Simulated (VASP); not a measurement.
# CdF2 (Fm-3m) in VASP: a series of runs

The runs below take CdF2 through single point, relaxation of cell and atoms, with BLYP, RPBE, revPBE.

All numbers are computed with VASP 6.6.1; they aren't measurements. Logs are shortened: lines on timing, memory, paths and dates and some standing lists are left out, and cuts for length are marked.

### Step 1. The cell of the first run

Symmetry: Fm-3m, No. 225, cubic system. The conventional cell has a = 5.532 Å, b = 5.532 Å, c = 5.532 Å, α = 90.00°, β = 90.00°, γ = 90.00°. Cd (site symmetry m-3m) has 8 F at 2.40 Å within 3.2 Å. F (site symmetry -43m) has 4 Cd at 2.40 Å and 6 F at 2.77 Å within 3.2 Å.

### Step 2. Single point, BLYP

File INCAR:

```
SYSTEM = CdF2
PREC = Accurate ; ENCUT = 520
EDIFF = 1E-6 ; ISMEAR = -1
SIGMA = 0.05 ; LREAL = .False.
LASPH = .True. ; NELM = 60
ALGO = Normal ; ISIF = 2
LWAVE = .False. ; LCHARG = .False.
GGA = B5 ; ALDAX = 1.0
AGGAX = 1.0 ; AGGAC = 1.0
ALDAC = 0.0 ; NBANDS = 20
```

File KPOINTS:

```
regular mesh
0
Gamma
  9 9 9
  0 0 0
```

File POSCAR:

```
CdF2
1.0
    0.0000000000      2.7662185664      2.7662185664
    2.7662185664      0.0000000000      2.7662185664
    2.7662185664      2.7662185664      0.0000000000
Cd F
1 2
Direct
    0.0000000000      0.0000000000      0.0000000000
    0.7500000000      0.7500000000      0.7500000000
    0.2500000000      0.2500000000      0.2500000000
```

Potentials or basis: VASP PAW PBE potentials, release 64 (Cd, F).

Command:

```
> cat potpaw_PBE.64/Cd/POTCAR potpaw_PBE.64/F/POTCAR > POTCAR
> mpirun -np 1 vasp_std > vasp.out
```

OUTCAR:

```text
SYSTEM = CdF2
   PREC = Accurate
   ENCUT = 520
   EDIFF = 1E-6
   ISMEAR = -1
   LREAL = .False.
   LASPH = .True.
   NELM = 60
   ISIF = 2
   GGA = B5

 ion  position               nearest neighbor table
   1  0.000  0.000  0.000-   2 2.40   3 2.40   2 2.40   2 2.40   2 2.40   3 2.40   3 2.40   3 2.40

   2  0.750  0.750  0.750-   1 2.40   1 2.40   1 2.40   1 2.40
   3  0.250  0.250  0.250-   1 2.40   1 2.40   1 2.40   1 2.40

  LATTYP: Found a face centered cubic cell.
 ALAT       =     5.5324371328

  Lattice vectors:

 A1 = (   0.0000000000,   2.7662185664,   2.7662185664)
 A2 = (   2.7662185664,   0.0000000000,   2.7662185664)
 A3 = (   2.7662185664,   2.7662185664,   0.0000000000)

Analysis of symmetry for initial positions (statically):
=====================================================================
 Subroutine PRICEL returns:
 Original cell was already a primitive cell.

 Routine SETGRP: Setting up the symmetry group for a
 face centered cubic supercell.

 Subroutine GETGRP returns: Found 48 space group operations
 (whereof 48 operations were pure point group operations)
 out of a pool of 48 trial point group operations.

The static configuration has the point symmetry O_h .

Analysis of symmetry for dynamics (positions and initial velocities):
=====================================================================
 Subroutine PRICEL returns:
 Original cell was already a primitive cell.

 Routine SETGRP: Setting up the symmetry group for a
 face centered cubic supercell.

 Subroutine GETGRP returns: Found 48 space group operations
 (whereof 48 operations were pure point group operations)
 out of a pool of 48 trial point group operations.

The dynamic configuration has the point symmetry O_h .

 Subroutine INISYM returns: Found 48 space group operations
 (whereof 48 operations are pure point group operations),
 and found     1 'primitive' translations

----------------------------------------------------------------------------------------

                                     Primitive cell

  volume of cell :      42.3340

  direct lattice vectors                    reciprocal lattice vectors
     0.000000000  2.766218566  2.766218566    -0.180752167  0.180752167  0.180752167
     2.766218566  0.000000000  2.766218566     0.180752167 -0.180752167  0.180752167
     2.766218566  2.766218566  0.000000000     0.180752167  0.180752167 -0.180752167

  length of vectors
     3.912023813  3.912023813  3.912023813     0.313071937  0.313071937  0.313071937

[... 82 lines left out ...]
   EDIFF  = 0.1E-05   stopping-criterion for ELM
   LREAL  =      F    real-space projection
   EDIFFG = 0.1E-04   stopping-criterion for IOM
   NSW    =      0    number of steps for IOM
   IBRION =     -1    ionic relax: 0-MD 1-quasi-New 2-CG
   NFREE  =      0    steps in history (QN), initial steepest desc. (CG)
   ISIF   =      2    stress and relaxation
   ISYM   =      2    0-nonsym 1-usesym 2-fastsym
   POTIM  = 0.5000    time-step for ionic-motion
   TEBEG  =    0.0;   TEEND  =   0.0 temperature during run
   PSTRESS=    0.0 pullay stress
   NELECT =      26.0000    total number of electrons
   NUPDOWN=      -1.0000    fix difference up-down
   EMIN   =  10.00;   EMAX   =-10.00  energy-range for DOS
   EFERMI =   0.00;   METHOD = LEGACY
   ISMEAR =    -1;   SIGMA  =   0.05  broadening in eV -4-tet -1-fermi 0-gaus
   EFERMI_NEDOS =   21; number of points for ismear=-14 and -15
   IALGO  =     38    algorithm
   IMIX   =      4    mixing-type and parameters
     AMIX     =   0.40;   BMIX     =  1.00
     AMIX_MAG =   1.60;   BMIX_MAG =  1.00
  volume/ion in A,a.u.               =      14.11        95.23
  Fermi-wavevector in a.u.,A,eV,Ry     =   1.391563  2.629672 26.346959  1.936447
  Thomas-Fermi vector in A             =   2.515390
   LORBIT       =      0    0 simple, 1 ext, 2 COOP (PROOUT), +10 PAW based schemes
   GGA     = B5    functional components
   LHFCALC =     F    Hartree Fock is set to
   AEXX    =    0.0000 exact exchange contribution
   IVDW    =     0    specifies the selected vdW correction
   LEPSILON=     F    determine dielectric tensor
   LRPA    =     F    only Hartree local field effects (RPA)
 non-spin polarized calculation
  energy-cutoff  :      520.00
  volume of cell :       42.33
 maximum number of plane-waves:      1155
 NGX is ok and might be reduce to    30

 number of electron      26.0000004 magnetization

 Free energy of the ion-electron system (eV)
  ---------------------------------------------------
  ext. energy  EPLUGINS =         0.00000000
  ---------------------------------------------------
  free energy    TOTEN  =       -10.37211758 eV

  energy without entropy =      -10.37211758  energy(sigma->0) =      -10.37211758

 E-fermi :  -0.5236     XC(G=0):  -9.7056

 val. band max:       -1.6932118534   @ k =  -0.3333   0.4444   0.2222
 cond. band min:       1.1781815550   @ k =   0.0000   0.0000   0.0000
 fundamental gap:      2.8713934085
 Fermi energy:        -0.5236426136

 k-point     1 :       0.0000    0.0000    0.0000
  band No.  band energies     occupation
      1     -21.9376      2.00000
      2     -21.0296      2.00000
      3      -7.0550      2.00000
      4      -7.0550      2.00000
      5      -7.0550      2.00000
      6      -6.1545      2.00000
[... 541 lines left out ...]
     19      17.2321      0.00000
     20      19.4356      0.00000

 [... further k-points ...]

------------------------ aborting loop because EDIFF is reached ----------------------------------------

  FORCE on cell =-STRESS in cart. coord.  units (eV):
  Direction    XX          YY          ZZ          XY          YZ          ZX
  --------------------------------------------------------------------------------------
  -------------------------------------------------------------------------------------
  Total        0.1383865      0.1383865      0.1383865     -0.0000000      0.0000000      0.0000000
  in kB        5.2373873      5.2373873      5.2373873     -0.0000000      0.0000000      0.0000000
  external PRESSURE =       5.2373873 kB  Pullay stress =       0.0000000 kB

 VOLUME and BASIS-vectors are now :
 -----------------------------------------------------------------------------
  energy-cutoff  :      520.00
  volume of cell :       42.33
      direct lattice vectors                 reciprocal lattice vectors
     0.000000000  2.766218566  2.766218566    -0.180752167  0.180752167  0.180752167
     2.766218566  0.000000000  2.766218566     0.180752167 -0.180752167  0.180752167
     2.766218566  2.766218566  0.000000000     0.180752167  0.180752167 -0.180752167

 POSITION                                       TOTAL-FORCE (eV/Angst)
 -----------------------------------------------------------------------------------
      0.00000      0.00000      0.00000        -0.000000      0.000000     -0.000000
      4.14933      4.14933      4.14933        -0.000000     -0.000000     -0.000000
      1.38311      1.38311      1.38311         0.000000      0.000000      0.000000
 -----------------------------------------------------------------------------------
    total drift:                                0.000000     -0.000000      0.000000

  FREE ENERGIE OF THE ION-ELECTRON SYSTEM (eV)
  ---------------------------------------------------
  free  energy   TOTEN  =       -10.3721175800 eV

  energy  without entropy=      -10.3721175800  energy(sigma->0) =      -10.37211758
```

OSZICAR:

```text
N       E                     dE             d eps       ncg     rms          rms(c)
DAV:   1     0.195513193516E+03    0.19551E+03   -0.15424E+04  1432   0.131E+03
DAV:   2    -0.412134600558E+01   -0.19963E+03   -0.19215E+03  1532   0.340E+02
DAV:   3    -0.124935386149E+02   -0.83722E+01   -0.83516E+01  1604   0.755E+01
DAV:   4    -0.125310762372E+02   -0.37538E-01   -0.37536E-01  1528   0.518E+00
DAV:   5    -0.125312253344E+02   -0.14910E-03   -0.14910E-03  1608   0.294E-01    0.951E+00
DAV:   6    -0.103633678100E+02    0.21679E+01   -0.51277E+00  1812   0.413E+01    0.620E+00
DAV:   7    -0.104043086975E+02   -0.40941E-01   -0.10017E+00  1472   0.890E+00    0.379E+00
DAV:   8    -0.103854398051E+02    0.18869E-01   -0.21295E-01  1472   0.400E+00    0.836E-01
DAV:   9    -0.103716907026E+02    0.13749E-01   -0.48786E-02  1680   0.228E+00    0.120E-01
DAV:  10    -0.103720582712E+02   -0.36757E-03   -0.35654E-03  1460   0.673E-01    0.120E-01
DAV:  11    -0.103721046736E+02   -0.46402E-04   -0.24742E-04  1580   0.167E-01    0.465E-02
DAV:  12    -0.103721177765E+02   -0.13103E-04   -0.58515E-05  1440   0.694E-02    0.171E-02
DAV:  13    -0.103721175800E+02    0.19657E-06   -0.57770E-06  1588   0.210E-02
   1 F= -.10372118E+02 E0= -.10372118E+02  d E =-.187560E-10
```

stdout:

```text
POSCAR found type information on POSCAR CdF
 POSCAR found :  2 types and       3 ions
 scaLAPACK will be used
 -----------------------------------------------------------------------------
|                                                                             |
|                                                                             |
|     You enforced a specific xc type in the INCAR file but a different       |
|     I HOPE YOU KNOW WHAT YOU ARE DOING!                                     |
|                                                                             |
 -----------------------------------------------------------------------------

 LDA part: xc-table for (Slater(with rela. corr.)+VWN5), standard interpolation
 POSCAR, INCAR and KPOINTS ok, starting setup
 FFT: planning ... GRIDC
 FFT: planning ... GRID_SOFT
 FFT: planning ... GRID
 WAVECAR not read
 entering main loop
```

Run time: 40 s. Hardware: 1 thread of Intel Xeon Platinum 8259CL at 2.50GHz (Skylake/Cascade Lake), shared host; peak memory 0.18 GiB.

What came out:

```yaml
Free_energy: -10.3721 eV
Pressure: 0.5 GPa
Band_gap_on_the_k_mesh: 2.87 eV (least direct gap 3.41 eV)
```

Caveat: the PAW data sets were made with another functional, which shifts forces and pressure a little; an odd mesh through Γ misses points on the zone boundary, where band edges can lie. As with any semilocal functional, this BLYP gap is likely too small.

### Step 3. Single point, RPBE

This run uses another cell than the first one, of 14.43 Å³/atom.

File INCAR:

```
ALGO = Normal ; EDIFF = 1E-6
ENCUT = 520 ; GGA = RP
ISIF = 2 ; ISMEAR = -1
LASPH = True ; LCHARG = True
LELF = True ; LREAL = False
LVHAR = True ; LWAVE = False
NBANDS = 20 ; NELM = 100
PREC = Accurate ; SIGMA = 0.05
```

File KPOINTS:

```
k-points
0
Gamma
  9 9 9
```

File POSCAR:

```
CdF2
1.0
    0.0000000000      2.7868477077      2.7868477077
    2.7868477077      0.0000000000      2.7868477077
    2.7868477077      2.7868477077      0.0000000000
Cd F
1 2
Direct
    0.0000000000      0.0000000000      0.0000000000
    0.7500000000      0.7500000000      0.7500000000
    0.2500000000      0.2500000000      0.2500000000
```

Potentials or basis: VASP PAW PBE potentials, release 64 (Cd, F).

Command:

```
> cat potpaw_PBE.64/Cd/POTCAR potpaw_PBE.64/F/POTCAR > POTCAR
> mpirun -np 1 vasp_std > vasp.out
```

OUTCAR:

```text
EDIFF = 1E-6
   ENCUT = 520
   GGA = RP
   ISIF = 2
   ISMEAR = -1
   LASPH = True
   LREAL = False
   NELM = 100
   PREC = Accurate

 ion  position               nearest neighbor table
   1  0.000  0.000  0.000-   2 2.41   2 2.41   2 2.41   2 2.41   3 2.41   3 2.41   3 2.41   3 2.41

   2  0.750  0.750  0.750-   1 2.41   1 2.41   1 2.41   1 2.41
   3  0.250  0.250  0.250-   1 2.41   1 2.41   1 2.41   1 2.41

  LATTYP: Found a face centered cubic cell.
 ALAT       =     5.5736954154

  Lattice vectors:

 A1 = (   0.0000000000,   2.7868477077,   2.7868477077)
 A2 = (   2.7868477077,   0.0000000000,   2.7868477077)
 A3 = (   2.7868477077,   2.7868477077,   0.0000000000)

Analysis of symmetry for initial positions (statically):
=====================================================================
 Subroutine PRICEL returns:
 Original cell was already a primitive cell.

 Routine SETGRP: Setting up the symmetry group for a
 face centered cubic supercell.
[... 164 lines left out ...]
  ---------------------------------------------------
  free energy    TOTEN  =       -10.03895352 eV

  energy without entropy =      -10.03895352  energy(sigma->0) =      -10.03895352

 E-fermi :  -0.7506     XC(G=0):  -9.4820

 val. band max:       -1.8383329441   @ k =  -0.3333   0.4444   0.2222
 cond. band min:       1.0944667944   @ k =   0.0000   0.0000   0.0000
 fundamental gap:      2.9327997386
 Fermi energy:        -0.7506451503

 k-point     1 :       0.0000    0.0000    0.0000
  band No.  band energies     occupation
      1     -22.2092      2.00000
      2     -21.3803      2.00000
      3      -7.2316      2.00000
      4      -7.2316      2.00000
      5      -7.2316      2.00000
      6      -6.4491      2.00000
[... 541 lines left out ...]
     19      16.8989      0.00000
     20      19.2023      0.00000

 [... further k-points ...]

------------------------ aborting loop because EDIFF is reached ----------------------------------------

  FORCE on cell =-STRESS in cart. coord.  units (eV):
  Direction    XX          YY          ZZ          XY          YZ          ZX
  --------------------------------------------------------------------------------------
  -------------------------------------------------------------------------------------
  Total        0.1078443      0.1078443      0.1078443     -0.0000000      0.0000000      0.0000000
  in kB        3.9915185      3.9915185      3.9915185     -0.0000000      0.0000000      0.0000000
  external PRESSURE =       3.9915185 kB  Pullay stress =       0.0000000 kB

 VOLUME and BASIS-vectors are now :
 -----------------------------------------------------------------------------
  energy-cutoff  :      520.00
  volume of cell :       43.29
      direct lattice vectors                 reciprocal lattice vectors
     0.000000000  2.786847708  2.786847708    -0.179414181  0.179414181  0.179414181
     2.786847708  0.000000000  2.786847708     0.179414181 -0.179414181  0.179414181
     2.786847708  2.786847708  0.000000000     0.179414181  0.179414181 -0.179414181

 POSITION                                       TOTAL-FORCE (eV/Angst)
 -----------------------------------------------------------------------------------
      0.00000      0.00000      0.00000         0.000000      0.000000     -0.000000
      4.18027      4.18027      4.18027        -0.000000     -0.000000     -0.000000
      1.39342      1.39342      1.39342         0.000000      0.000000      0.000000
 -----------------------------------------------------------------------------------
    total drift:                                0.000000     -0.000000      0.000000

  FREE ENERGIE OF THE ION-ELECTRON SYSTEM (eV)
  ---------------------------------------------------
  free  energy   TOTEN  =       -10.0389535181 eV

  energy  without entropy=      -10.0389535180  energy(sigma->0) =      -10.03895352
```

OSZICAR:

```text
N       E                     dE             d eps       ncg     rms          rms(c)
DAV:   1     0.193399156530E+03    0.19340E+03   -0.15510E+04  1440   0.130E+03
DAV:   2    -0.311550287722E+01   -0.19651E+03   -0.18808E+03  1532   0.335E+02
DAV:   3    -0.119109884463E+02   -0.87955E+01   -0.87688E+01  1604   0.764E+01
DAV:   4    -0.119515693670E+02   -0.40581E-01   -0.40579E-01  1540   0.534E+00
DAV:   5    -0.119517273410E+02   -0.15797E-03   -0.15797E-03  1568   0.297E-01    0.955E+00
DAV:   6    -0.997258241619E+01    0.19791E+01   -0.45435E+00  1776   0.413E+01    0.655E+00
DAV:   7    -0.100442845522E+02   -0.71702E-01   -0.11413E+00  1440   0.935E+00    0.365E+00
DAV:   8    -0.100478261487E+02   -0.35416E-02   -0.18663E-01  1440   0.386E+00    0.800E-01
DAV:   9    -0.100377254006E+02    0.10101E-01   -0.49786E-02  1688   0.237E+00    0.110E-01
DAV:  10    -0.100387026030E+02   -0.97720E-03   -0.40716E-03  1460   0.797E-01    0.179E-01
DAV:  11    -0.100389051931E+02   -0.20259E-03   -0.45927E-04  1492   0.200E-01    0.659E-02
DAV:  12    -0.100389514902E+02   -0.46297E-04   -0.11660E-04  1444   0.932E-02    0.250E-02
DAV:  13    -0.100389547895E+02   -0.32993E-05   -0.32776E-05  1524   0.489E-02    0.111E-02
DAV:  14    -0.100389533816E+02    0.14079E-05   -0.56198E-06  1480   0.273E-02    0.229E-03
DAV:  15    -0.100389535181E+02   -0.13646E-06   -0.25776E-07  1104   0.574E-03
   1 F= -.10038954E+02 E0= -.10038954E+02  d E =-.929022E-10
```

stdout:

```text
POSCAR found type information on POSCAR CdF
 POSCAR found :  2 types and       3 ions
 scaLAPACK will be used
 -----------------------------------------------------------------------------
|                                                                             |
|                                                                             |
|     You enforced a specific xc type in the INCAR file but a different       |
|     I HOPE YOU KNOW WHAT YOU ARE DOING!                                     |
|                                                                             |
 -----------------------------------------------------------------------------

 LDA part: xc-table for (Slater+PW92), standard interpolation
 POSCAR, INCAR and KPOINTS ok, starting setup
 FFT: planning ... GRIDC
 FFT: planning ... GRID_SOFT
 FFT: planning ... GRID
 WAVECAR not read
 entering main loop
```

It took 37 s on 1 thread of Intel Xeon Platinum 8259CL at 2.50GHz (Skylake/Cascade Lake), shared host; peak memory 0.18 GiB.

Results:

```yaml
Free_energy: -10.0390 eV
Pressure: 0.4 GPa
Band_gap_on_the_k_mesh: 2.93 eV (least direct gap 3.52 eV)
```

Caveat: the PAW data sets were made with another functional, which shifts forces and pressure a little; an odd mesh through Γ misses points on the zone boundary, where band edges can lie.

### Step 4. Single point, revPBE

This run uses another cell than the first one, of 14.24 Å³/atom.

File INCAR:

```
  ALGO = Normal
  EDIFF = 1E-6
  ENCUT = 520
  GGA = RE
  ISIF = 2
  ISMEAR = -1
  LASPH = T
  LCHARG = F
  LREAL = F
  LWAVE = F
  NBANDS = 20
  NELM = 100
  PREC = Accurate
  SIGMA = 0.05
```

KPOINTS is that of step 3.

File POSCAR:

```
CdF2
1.0
    0.0000000000      2.7746085171      2.7746085171
    2.7746085171      0.0000000000      2.7746085171
    2.7746085171      2.7746085171      0.0000000000
Cd F
1 2
Direct
    0.0000000000      0.0000000000      0.0000000000
    0.7500000000      0.7500000000      0.7500000000
    0.2500000000      0.2500000000      0.2500000000
```

Command:

```
> cat potpaw_PBE.64/Cd/POTCAR potpaw_PBE.64/F/POTCAR > POTCAR
> mpirun -np 1 vasp_std > vasp.out
```

Run time: 36 s. Hardware: 1 thread of Intel Xeon Platinum 8259CL at 2.50GHz (Skylake/Cascade Lake), shared host; peak memory 0.18 GiB.

It converged, with:

| Property | Result |
| --- | --- |
| Free energy | -10.0720 eV |
| Pressure | 0.4 GPa |
| Band gap on the k mesh | 2.94 eV (least direct gap 3.51 eV) |

Levels at points of the mesh, in eV from the valence-band top:
| k point | band 10 | band 11 | band 12 | band 13 | band 14 | band 15 | band 16 | band 17 |
| --- | --- | --- | --- | --- | --- | --- | --- | --- |
| (0.00, 0.00, 0.00) | -0.73 | -0.57 | -0.57 | -0.57 | 2.94 | 12.46 | 12.46 | 12.46 |

Caveat: the PAW data sets were made with another functional, which shifts forces and pressure a little; an odd mesh through Γ misses points on the zone boundary, where band edges can lie. A hybrid or GW would open this gap; revPBE tends to underestimate it.

(Continued in part 2 of 2.)
